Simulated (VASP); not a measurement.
Write the native input for VASP 6.6.1 that does the following.

* Task: single point
* Functional: PBE
* Potentials or basis: VASP PAW PBE potentials, release 64 (Cm, Se)
* Cutoff: 520 eV
* k mesh: 6 × 6 × 6
* Occupations: gaussian, width 0.05 eV
* Spin: collinear spin
* Starting moments: [7.0, 0.0] μB
* Hubbard terms: Cm f U = 7.0 eV
* Dipole correction: no
* Further INCAR settings: ALGO = Normal; EDIFF = 1e-06; NBANDS = 23

The structure of CmSe lies in POSCAR:

```
CmSe
1.0
    4.1652809126      0.0000000000      0.0000000000
   -2.0826404563      3.6072390893      0.0000000000
    0.0000000000      0.0000000000      4.0651078046
Cm Se
1 1
Direct
    0.0000000000      0.0000000000      0.0000000000
    0.6666666667      0.3333333333      0.5000000000
```

One way to write it, as run:

INCAR

```
SYSTEM = CmSe
  PREC = Accurate
  ENCUT = 520
  EDIFF = 1E-6
  ISMEAR = 0
  SIGMA = 0.05
  LREAL = .FALSE.
  LASPH = .TRUE.
  NELM = 150
  ALGO = Normal
  ISIF = 2
  LWAVE = .FALSE.
  LCHARG = .FALSE.
  ISPIN = 2
  MAGMOM = 7 0
  LORBIT = 11
  LMAXMIX = 6
  LDAU = .TRUE.
  LDAUTYPE = 2
  LDAUL = 3 -1
  LDAUU = 7 0
  LDAUJ = 0 0
  LDAUPRINT = 1
  GGA = PE
  NBANDS = 23
```

KPOINTS

```
regular mesh
0
G
  6 6 6
  0 0 0
```

Potentials or basis: VASP PAW PBE potentials, release 64 (Cm, Se).

The run is started by

```sh
$ cat potpaw_PBE.64/Cm/POTCAR potpaw_PBE.64/Se/POTCAR > POTCAR
$ mpirun -np 1 vasp_std > vasp.out
```

It gave:

* Pressure: -6.7 GPa
* Net moment: 7.95 μB per cell
* Site moments: Cm +7.28; Se -0.08 μB
* Valence electrons inside the program's atomic spheres: Cm 16.01; Se 3.84

Caveat: the magnetic or orbital state may not be the lowest; the cell stands under tension.

Run time: 77 s on 1 thread of Intel(R) Xeon(R) Platinum 8259CL CPU @ 2.50GHz (Skylake/Cascade Lake) (shared host), peak memory 0.25 GiB.
